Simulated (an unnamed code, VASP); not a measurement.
**Two plane-wave programs on Si**

File INCAR:

```
  ALGO = Normal
  EDIFF = 1E-6
  ENCUT = 520
  GGA = PS
  ISIF = 2
  ISMEAR = 0
  LASPH = T
  LCHARG = F
  LREAL = F
  LWAVE = F
  NBANDS = 16
  NELM = 80
  PREC = Accurate
  SIGMA = 0.03
```

File KPOINTS:

```
k-points
0
Gamma
  12 12 12
```

POSCAR

```
Si
1.0
   -3.4889771793      3.4889771793      1.7860074181
    3.4889771793     -3.4889771793      1.7860074181
    3.4889771793      3.4889771793     -1.7860074181
Si
4
Direct
    0.1787304307      0.1787304307      0.3574608614
    0.8212695693      0.8212695693      0.6425391386
    0.1787304307      0.8212695693      0.0000000000
    0.8212695693      0.1787304307      0.0000000000
```

Input for the unnamed code:

```yaml
crystal:
  lattice:
    - [-3.4889771793, 3.4889771793, 1.7860074181]
    - [3.4889771793, -3.4889771793, 1.7860074181]
    - [3.4889771793, 3.4889771793, -1.7860074181]
  atoms:
    - { symbol: Si, position: [0.1787304307, 0.1787304307, 0.3574608614] }
    - { symbol: Si, position: [0.8212695693, 0.8212695693, 0.6425391386] }
    - { symbol: Si, position: [0.1787304307, 0.8212695693, 0.0] }
    - { symbol: Si, position: [0.8212695693, 0.1787304307, 0.0] }
basis:
  ecutwfc: 420
kpoints:
  mp_grid: { grid: [12, 12, 12] }
hamiltonian:
  xc: pbesol
  pseudopotentials: { kind: paw, paw: { folder: soft_1 } }
scf:
  occupations: { method: gaussian, width: 0.03 }
output:
  forces: true
  stress: true
  eigenvalues: true
```

Alike in both runs: task single point; functional PBEsol; k mesh 12 × 12 × 12; occupations gaussian, width 0.03 eV; no spin polarisation.

|  | VASP | unnamed code |
| --- | --- | --- |
| version | VASP 6.6.1 | unnamed code |
| potentials or method | VASP PAW PBE potentials, release 64 (Si) | scalar-relativistic, plane waves, PAW |
| plane-wave cutoff (eV) | 520 | 420 |
| valence electrons in the cell | 16 | 16 |

VASP gave:

```
gap on the k mesh at the Fermi level (eV)                     : none
pressure (GPa)                                                : -0.5
traceless stress, the component that is largest in VASP (GPa) : 13.48
rms of the force components (eV/Å)                            : 0.697
```

Estimate the unnamed code's values.

gap on the k mesh at the Fermi level (eV): none; pressure (GPa): -0.6; traceless stress, the component that is largest in VASP (GPa): 13.45; rms of the force components (eV/Å): 0.693.

VASP's potentials were made for PBE, not for PBEsol, and the unnamed code warns of the same on its side. Atom by atom the forces differ by 0.004 eV/Å (rms over components). A gap of «none» marks a metal or a gap that the smearing closes.

Time and hardware:

- unnamed code: 14 s of wall time on 1 thread of an Intel Xeon Platinum 8375C (Ice Lake), started by `dft run input.yaml --threads 1 --pin off --max-ram 2048MiB --backend cpu --events-out ev --progress --plain --runs-dir out`.

Each time is that of a single run on a shared host, so it is rough. A run may also have computed things that aren't shown. The unnamed code was a development build.
